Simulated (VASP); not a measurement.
Runs of VASP 6.6.1 on Al2Au. The structure is that of space group Fm-3m (No. 225), or close to it. The cells are those of the table. 

```csv
task,level,cell,k mesh,cutoff (eV),gap on the mesh (eV),pressure (GPa)
relaxation of cell and atoms,PBE,"relaxed from a = 4.243 Å, angles 60.0°, 3 atoms",6 × 6 × 6,500,none,0.0
single point,r2SCAN,"a = 4.250 Å, angles 60.0°, 3 atoms",6 × 6 × 6,550,none,-0.3
single point,PBE,"a = 4.250 Å, angles 60.0°, 3 atoms",8 × 8 × 8,500,none,(a)
single point,PBE,"a = 4.285 Å, angles 60.0°, 3 atoms",6 × 6 × 6,500,none,-0.2
```

Alike in all rows: potentials or basis VASP PAW PBE potentials, release 64 (Al, Au); no spin polarisation; smearing fermi-dirac 0.02 eV.

**Question.** Estimate the missing entries.

**Answer.** (a) 2.3.

Caveats: spin-orbit coupling is left out, which moves the levels of the heavy elements; the PAW data sets were made with another functional, which shifts forces and pressure a little (at least some runs).

A k mesh can miss the band edges, and the runs leave out spin-orbit coupling on Au.

A gap of «none» marks levels without a gap at the run's occupations.

Wall-clock times with 3 atoms in the input: PBE single point (2 runs), 5.5 to 17 s each; PBE cell relaxation, 39 s; r2SCAN single point, 65 s. They ran on one MPI rank of Intel Xeon (Emerald Rapids) or Intel Xeon 8481C. Launch command: `mpirun -np 1 vasp_std > vasp.out`. This isn't a like-for-like benchmark. The hosts were shared with other jobs, which can slow a run.
